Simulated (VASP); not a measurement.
# Si (I4/mmm) in VASP: notebook

Si is run at these levels: LDA; tasks: single point.

All numbers are computed with VASP 6.6.1; they aren't measurements. Logs are shortened: lines on timing, memory, paths and dates and some standing lists are left out, and cuts for length are marked.

**1. The cell of the first run**

The structure is tetragonal, space group I4/mmm (No. 139). The conventional cell has a = 6.603 Å, b = 6.603 Å, c = 3.435 Å, α = 90.00°, β = 90.00°, γ = 90.00°. Si (site symmetry m2m) has 4 Si at 2.17 to 2.36 Å within 2.9 Å.

**2. Single point, LDA (strain -0.1000 x Voigt [0, 0, 1, 0, 0, 0])**

Input file INCAR:

```
SYSTEM = Si
  PREC = Accurate
  ENCUT = 520
  EDIFF = 1E-6
  ISMEAR = 0
  SIGMA = 0.03
  LREAL = .False.
  LASPH = .True.
  NELM = 60
  ALGO = Normal
  ISIF = 2
  LWAVE = .False.
  LCHARG = .True.
  GGA = CA
  LELF = .True.
  LVHAR = .True.
  NBANDS = 16
```

Input file KPOINTS:

```
regular mesh
0
Gamma
  10 10 10
  0 0 0
```

Input file POSCAR:

```
Si
1.0
   -3.3012718576      3.3012718576      1.7175284529
    3.3012718576     -3.3012718576      1.7175284529
    3.3012718576      3.3012718576     -1.7175284529
Si
4
Direct
    0.1788433299      0.1788433299      0.3576866598
    0.8211566701      0.8211566701      0.6423133402
    0.1788433299      0.8211566701      0.0000000000
    0.8211566701      0.1788433299      0.0000000000
```

Potentials or basis: VASP PAW LDA potentials, release 64 (Si).

On the command line:

```
$ cat potpaw_LDA.64/Si/POTCAR > POTCAR
$ mpirun -np 1 vasp_std > vasp.out
```

OUTCAR:

```text
SYSTEM = Si
   PREC = Accurate
   ENCUT = 520
   EDIFF = 1E-6
   ISMEAR = 0
   LREAL = .False.
   LASPH = .True.
   NELM = 60
   ISIF = 2
   GGA = CA

 ion  position               nearest neighbor table
   1  0.179  0.179  0.358-   2 2.17   2 2.17   3 2.36   4 2.36
   2  0.821  0.821  0.642-   1 2.17   1 2.17   4 2.36   3 2.36
   3  0.179  0.821  0.000-   4 2.17   4 2.17   2 2.36   1 2.36
   4  0.821  0.179  0.000-   3 2.17   3 2.17   2 2.36   1 2.36

  LATTYP: Found a body centered tetragonal cell.
 ALAT       =     6.6025437152
 C/A-ratio  =     0.5202626524

  Lattice vectors:

 A1 = (  -3.3012718576,   3.3012718576,   1.7175284529)
 A2 = (   3.3012718576,  -3.3012718576,   1.7175284529)
 A3 = (   3.3012718576,   3.3012718576,  -1.7175284529)

Analysis of symmetry for initial positions (statically):
=====================================================================
 Subroutine PRICEL returns:
 Original cell was already a primitive cell.

 Routine SETGRP: Setting up the symmetry group for a
 body centered tetragonal supercell.

 Subroutine GETGRP returns: Found 16 space group operations
 (whereof 16 operations were pure point group operations)
 out of a pool of 16 trial point group operations.

The static configuration has the point symmetry D_4h.

Analysis of symmetry for dynamics (positions and initial velocities):
=====================================================================
 Subroutine PRICEL returns:
 Original cell was already a primitive cell.

 Routine SETGRP: Setting up the symmetry group for a
 body centered tetragonal supercell.

 Subroutine GETGRP returns: Found 16 space group operations
 (whereof 16 operations were pure point group operations)
 out of a pool of 16 trial point group operations.

The dynamic configuration has the point symmetry D_4h.

 Subroutine INISYM returns: Found 16 space group operations
 (whereof 16 operations are pure point group operations),
 and found     1 'primitive' translations

----------------------------------------------------------------------------------------

                                     Primitive cell

  volume of cell :      74.8732

  direct lattice vectors                    reciprocal lattice vectors
    -3.301271858  3.301271858  1.717528453     0.000000000  0.151456778  0.291115992
     3.301271858 -3.301271858  1.717528453     0.151456778  0.000000000  0.291115992
     3.301271858  3.301271858 -1.717528453     0.151456778  0.151456778  0.000000000

  length of vectors
[... 91 lines left out ...]
   NFREE  =      0    steps in history (QN), initial steepest desc. (CG)
   ISIF   =      2    stress and relaxation
   ISYM   =      2    0-nonsym 1-usesym 2-fastsym
   POTIM  = 0.5000    time-step for ionic-motion
   TEBEG  =    0.0;   TEEND  =   0.0 temperature during run
   PSTRESS=    0.0 pullay stress
   NELECT =      16.0000    total number of electrons
   NUPDOWN=      -1.0000    fix difference up-down
   EMIN   =  10.00;   EMAX   =-10.00  energy-range for DOS
   EFERMI =   0.00;   METHOD = LEGACY
   ISMEAR =     0;   SIGMA  =   0.03  broadening in eV -4-tet -1-fermi 0-gaus
   EFERMI_NEDOS =   21; number of points for ismear=-14 and -15
   IALGO  =     38    algorithm
   IMIX   =      4    mixing-type and parameters
     AMIX     =   0.40;   BMIX     =  1.00
     AMIX_MAG =   1.60;   BMIX_MAG =  1.00
  volume/ion in A,a.u.               =      18.72       126.32
  Fermi-wavevector in a.u.,A,eV,Ry     =   0.978752  1.849573 13.033775  0.957955
  Thomas-Fermi vector in A             =   2.109552
   LORBIT       =      0    0 simple, 1 ext, 2 COOP (PROOUT), +10 PAW based schemes
   GGA     = CA    functional components
   LHFCALC =     F    Hartree Fock is set to
   AEXX    =    0.0000 exact exchange contribution
   IVDW    =     0    specifies the selected vdW correction
   LEPSILON=     F    determine dielectric tensor
   LRPA    =     F    only Hartree local field effects (RPA)
 non-spin polarized calculation
 Gauss-broadening in eV      SIGMA  =   0.03
  energy-cutoff  :      520.00
  volume of cell :       74.87
 maximum number of plane-waves:      2046
 NGX is ok and might be reduce to    40

 number of electron      16.0000000 magnetization

 Free energy of the ion-electron system (eV)
  ---------------------------------------------------
  ext. energy  EPLUGINS =         0.00000000
  ---------------------------------------------------
  free energy    TOTEN  =       -22.66907842 eV

  energy without entropy =      -22.66900117  energy(sigma->0) =      -22.66903980

 E-fermi :   6.6219     XC(G=0):  -9.7761

 val. band max:        6.5989741994   @ k =   0.5000   0.5000   0.3000
 cond. band min:       6.7033547975   @ k =   0.3000   0.2000   0.2000
 fundamental gap:      0.1043805982
 Fermi energy:         6.6219315159

 k-point     1 :       0.0000    0.0000    0.0000
  band No.  band energies     occupation
      1      -6.2670      2.00000
      2      -2.2449      2.00000
      3       0.6329      2.00000
      4       0.6329      2.00000
      5       2.3889      2.00000
      6       5.7715      2.00000
[... 433 lines left out ...]
      3      -0.5805      2.00000
      4       1.6337      2.00000
      5       1.8516      2.00000
      6       3.2177      2.00000
[... 8 lines left out ...]
     15      13.4916      0.00000
     16      14.0981      0.00000

 [... further k-points ...]

------------------------ aborting loop because EDIFF is reached ----------------------------------------

  FORCE on cell =-STRESS in cart. coord.  units (eV):
  Direction    XX          YY          ZZ          XY          YZ          ZX
  --------------------------------------------------------------------------------------
  -------------------------------------------------------------------------------------
  Total        2.2886416      2.2886416     14.1733048      0.0000000     -0.0000000      0.0000000
  in kB       48.9735803     48.9735803    303.2879788      0.0000000     -0.0000000      0.0000000
  external PRESSURE =     133.7450464 kB  Pullay stress =       0.0000000 kB

 VOLUME and BASIS-vectors are now :
 -----------------------------------------------------------------------------
  energy-cutoff  :      520.00
  volume of cell :       74.87
      direct lattice vectors                 reciprocal lattice vectors
    -3.301271858  3.301271858  1.717528453     0.000000000  0.151456778  0.291115992
     3.301271858 -3.301271858  1.717528453     0.151456778  0.000000000  0.291115992
     3.301271858  3.301271858 -1.717528453     0.151456778  0.151456778  0.000000000

 POSITION                                       TOTAL-FORCE (eV/Angst)
 -----------------------------------------------------------------------------------
      1.18082      1.18082     -0.00000        -1.187022     -1.187022      0.000000
      2.12045      2.12045      1.71753         1.187022      1.187022     -0.000000
      2.12045     -2.12045      1.71753         1.187022     -1.187022     -0.000000
     -2.12045      2.12045      1.71753        -1.187022      1.187022     -0.000000
 -----------------------------------------------------------------------------------
    total drift:                               -0.000000     -0.000000     -0.000000

  FREE ENERGIE OF THE ION-ELECTRON SYSTEM (eV)
  ---------------------------------------------------
  free  energy   TOTEN  =       -22.6690784168 eV

  energy  without entropy=      -22.6690011745  energy(sigma->0) =      -22.66903980
```

stdout:

```text
POSCAR found type information on POSCAR Si
 POSCAR found :  1 types and       4 ions
 scaLAPACK will be used
 LDA part: xc-table for (Slater(with rela. corr.)+CA(PZ))
 , standard interpolation
 POSCAR, INCAR and KPOINTS ok, starting setup
 FFT: planning ... GRIDC
 FFT: planning ... GRID_SOFT
 FFT: planning ... GRID
 WAVECAR not read
 entering main loop
```

Wall time 66 s (1 thread of Intel Xeon 6975P-C (Granite Rapids), shared host); peak memory 0.23 GiB.

What came out:

```
Free energy            : -22.6691 eV
Pressure               : 13.4 GPa
Largest force          : 1.679 eV/Å
Band gap on the k mesh : zero (bands 8 and 9 overlap by 0.32 eV)
```

Forces in eV/Å, atoms in the order of the input:
```
Si  -1.187 -1.187  0.000
Si   1.187  1.187  0.000
Si   1.187 -1.187  0.000
Si  -1.187  1.187  0.000
```

Levels at points of the mesh, in eV from the Fermi level:
```
           k point  band 5  band 6  band 7  band 8  band 9  band 10  band 11  band 12
(0.00, 0.00, 0.00)   -4.23   -0.85   -0.85   -0.51    1.02     1.02     2.43     2.57
(0.50, 0.00, 0.00)   -4.86   -3.85   -2.45   -1.82    0.50     2.06     2.63     3.27
(0.50, 0.50, 0.00)   -3.42   -2.65   -1.28   -0.96    1.74     2.50     2.78     3.75
(0.50, 0.50, 0.50)   -2.17   -0.18   -0.18    0.28    1.42     2.63     2.94     4.86
```

Caveat: the cell differs from its parent crystal (strain -0.1000 x Voigt [0, 0, 1, 0, 0, 0]); the stress differs along the axes, from 5 to 30 GPa; semilocal functionals underestimate gaps, and a narrow one can read as zero; forces of over 1 eV/Å act on the atoms, so gaps and moduli don't describe the material at rest.

**3. Single point, LDA (strain -0.0750 x Voigt [0, 0, 1, 0, 0, 0])**

Input file INCAR:

```
PREC = Accurate
ENCUT = 520
EDIFF = 1E-6
ISMEAR = 0
SIGMA = 0.03
LREAL = False
LASPH = True
NELM = 60
ALGO = Normal
ISIF = 2
LWAVE = False
LCHARG = True
GGA = CA
LELF = True
LVHAR = True
NBANDS = 16
```

Input file KPOINTS:

```
regular mesh
0
Gamma
  10 10 10
```

Input file POSCAR:

```
Si
1.0
   -3.3012718576      3.3012718576      1.7652375766
    3.3012718576     -3.3012718576      1.7652375766
    3.3012718576      3.3012718576     -1.7652375766
Si
4
Direct
    0.1788433299      0.1788433299      0.3576866598
    0.8211566701      0.8211566701      0.6423133402
    0.1788433299      0.8211566701      0.0000000000
    0.8211566701      0.1788433299      0.0000000000
```

Potentials or basis: VASP PAW LDA potentials, release 64 (Si).

On the command line:

```
$ cat potpaw_LDA.64/Si/POTCAR > POTCAR
$ mpirun -np 1 vasp_std > vasp.out
```

Run time: 69 s. Hardware: 1 thread of Intel Xeon 6975P-C (Granite Rapids), shared host; peak memory 0.23 GiB.

The run converged. Its results:

```
Free energy            : -23.0013 eV
Pressure               : 9.2 GPa
Largest force          : 1.096 eV/Å
Band gap on the k mesh : zero (bands 8 and 9 overlap by 0.08 eV)
```

Forces on the atoms (eV/Å):
```
Si  -0.775 -0.775  0.000
Si   0.775  0.775  0.000
Si   0.775 -0.775  0.000
Si  -0.775  0.775  0.000
```

Stress tensor (GPa, compression positive):
```
 3.28  0.00  0.00
 0.00  3.28  0.00
 0.00  0.00 21.11
```

Levels at points of the mesh, in eV from the Fermi level:
```csv
k point,band 6,band 7,band 8,band 9,band 10,band 11
"(0.00, 0.00, 0.00)",-1.08,-1.08,-0.52,1.20,1.20,2.09
"(0.50, 0.00, 0.00)",-3.81,-2.48,-1.75,0.53,2.11,2.69
"(0.50, 0.50, 0.00)",-2.48,-1.54,-1.20,1.77,2.27,2.50
"(0.50, 0.50, 0.50)",-0.13,-0.13,0.09,1.08,2.84,3.18
```

Caveat: the cell differs from its parent crystal (strain -0.0750 x Voigt [0, 0, 1, 0, 0, 0]); the stress differs along the axes, from 3 to 21 GPa; semilocal functionals underestimate gaps, and a narrow one can read as zero; forces of over 1 eV/Å act on the atoms, so gaps and moduli don't describe the material at rest.

**4. Single point, LDA (strain -0.0500 x Voigt [0, 0, 1, 0, 0, 0])**

Input file INCAR:

```
PREC = Accurate
ENCUT = 520
EDIFF = 1E-6
ISMEAR = 0
SIGMA = 0.03
LREAL = False
LASPH = True
NELM = 100
ALGO = Normal
ISIF = 2
LWAVE = False
LCHARG = False
NBANDS = 16
```

Input file KPOINTS:

```
Automatic mesh
0
Gamma
  10 10 10
```

Input file POSCAR:

```
Si
1.0
   -3.3012718576      3.3012718576      1.8129467003
    3.3012718576     -3.3012718576      1.8129467003
    3.3012718576      3.3012718576     -1.8129467003
Si
4
Direct
    0.1788433299      0.1788433299      0.3576866598
    0.8211566701      0.8211566701      0.6423133402
    0.1788433299      0.8211566701      0.0000000000
    0.8211566701      0.1788433299      0.0000000000
```

On the command line:

```
$ cat potpaw_LDA.64/Si/POTCAR > POTCAR
$ mpirun -np 1 vasp_std > vasp.out
```

It took 80 s on 1 thread of Intel Xeon 6975P-C (Granite Rapids), shared host; peak memory 0.23 GiB.

The run converged. Its results:

```
Free energy            : -23.2220 eV
Pressure               : 5.7 GPa
Largest force          : 0.635 eV/Å
Band gap on the k mesh : 0.12 eV (least direct gap 0.84 eV)
```

Forces on the atoms (eV/Å):
```
Si  -0.449 -0.449  0.000
Si   0.449  0.449  0.000
Si   0.449 -0.449  0.000
Si  -0.449  0.449  0.000
```

Stress tensor (GPa, compression positive):
```
 1.98  0.00  0.00
 0.00  1.98  0.00
 0.00  0.00 13.01
```

Levels at points of the mesh, in eV from the valence-band top:
```tsv
k point	band 5	band 6	band 7	band 8	band 9	band 10	band 11	band 12
(0.00, 0.00, 0.00)	-3.99	-1.21	-1.21	-0.48	1.42	1.42	1.87	2.67
(0.50, 0.00, 0.00)	-4.62	-3.69	-2.42	-1.60	0.64	2.23	2.82	3.40
(0.50, 0.50, 0.00)	-3.11	-2.25	-1.69	-1.34	1.86	2.08	2.31	3.89
(0.50, 0.50, 0.50)	-2.61	-0.03	-0.03	0.00	0.84	3.11	3.47	4.45
```

Caveat: the cell differs from its parent crystal (strain -0.0500 x Voigt [0, 0, 1, 0, 0, 0]); the stress differs along the axes, from 2 to 13 GPa. A k mesh can miss the band edges.

**5. Single point, LDA (strain -0.0250 x Voigt [0, 0, 1, 0, 0, 0])**

Input file INCAR:

```
SYSTEM = Si
PREC = Accurate ; ENCUT = 520
EDIFF = 1E-7 ; ISMEAR = 0
SIGMA = 0.03 ; LREAL = .False.
LASPH = .True. ; NELM = 80
ALGO = Normal ; ISIF = 2
LWAVE = .False. ; LCHARG = .True.
LELF = .True. ; LVHAR = .True.
NBANDS = 16
```

Input file KPOINTS:

```
regular mesh
0
Gamma
  10 10 10
  0 0 0
```

Input file POSCAR:

```
Si
1.0
   -3.3012718576      3.3012718576      1.8606558240
    3.3012718576     -3.3012718576      1.8606558240
    3.3012718576      3.3012718576     -1.8606558240
Si
4
Direct
    0.1788433299      0.1788433299      0.3576866598
    0.8211566701      0.8211566701      0.6423133402
    0.1788433299      0.8211566701      0.0000000000
    0.8211566701      0.1788433299      0.0000000000
```

On the command line:

```
$ cat potpaw_LDA.64/Si/POTCAR > POTCAR
$ mpirun -np 1 vasp_std > vasp.out
```

It took 80 s on 1 thread of Intel Xeon 6975P-C (Granite Rapids), shared host; peak memory 0.24 GiB.

The run converged. Its results:

```yaml
Free_energy: -23.3442 eV
Pressure: 2.6 GPa
Largest_force: 0.284 eV/Å
Band_gap_on_the_k_mesh: 0.17 eV (least direct gap 0.55 eV)
```

Forces on the atoms (eV/Å):
```
Si  -0.201 -0.201  0.000
Si   0.201  0.201  0.000
Si   0.201 -0.201  0.000
Si  -0.201  0.201  0.000
```

Stress tensor (GPa, compression positive):
```
0.93 0.00 0.00
0.00 0.93 0.00
0.00 0.00 5.97
```

Levels at points of the mesh, in eV from the valence-band top:
| k point | band 4 | band 5 | band 6 | band 7 | band 8 | band 9 | band 10 | band 11 | band 12 | band 13 |
| --- | --- | --- | --- | --- | --- | --- | --- | --- | --- | --- |
| (0.00, 0.00, 0.00) | -5.67 | -3.91 | -1.37 | -1.37 | -0.51 | 1.54 | 1.54 | 1.61 | 2.42 | 2.42 |
| (0.50, 0.00, 0.00) | -6.30 | -4.53 | -3.64 | -2.42 | -1.52 | 0.69 | 2.29 | 2.89 | 3.43 | 4.17 |
| (0.50, 0.50, 0.00) | -4.98 | -3.00 | -2.10 | -1.88 | -1.50 | 1.82 | 1.88 | 2.07 | 3.94 | 4.48 |
| (0.50, 0.50, 0.50) | -5.28 | -2.81 | -0.12 | 0.00 | 0.00 | 0.55 | 3.31 | 3.61 | 4.02 | 4.71 |

Caveat: the cell differs from its parent crystal (strain -0.0250 x Voigt [0, 0, 1, 0, 0, 0]); the stress differs along the axes, from 1 to 6 GPa. A k mesh can miss the band edges.

**6. The runs side by side**

```tsv
cell	gap on the mesh (eV)	pressure (GPa)	largest force (eV/Å)
a = 4.975 Å, angles 96.8, 96.8, 139.6°, 4 atoms	none	13.4	1.68
a = 4.991 Å, angles 97.2, 97.2, 138.6°, 4 atoms	none	9.2	1.10
a = 5.008 Å, angles 97.5, 97.5, 137.6°, 4 atoms	0.12	5.7	0.64
a = 5.026 Å, angles 97.9, 97.9, 136.5°, 4 atoms	0.17	2.6	0.28
```

Alike in all rows: task single point; level LDA; potentials or basis VASP PAW LDA potentials, release 64 (Si); no spin polarisation; k mesh 10 × 10 × 10; cutoff (eV) 520; smearing gaussian 0.03 eV.

Caveats: semilocal functionals underestimate gaps, and a narrow one can read as zero (at least some runs); forces of over 1 eV/Å act on the atoms, so gaps and moduli don't describe the material at rest (at least some runs); the stress differs along the axes, from 5 to 30 GPa (at least some runs); the stress differs along the axes, from 3 to 21 GPa (at least some runs); the stress differs along the axes, from 2 to 13 GPa (at least some runs); the stress differs along the axes, from 1 to 6 GPa (at least some runs).

Total energies depend on the potentials used, so only differences within one code and one set of settings carry meaning.

The gap in the log of VASP goes by the Fermi energy; the results here count the filled bands.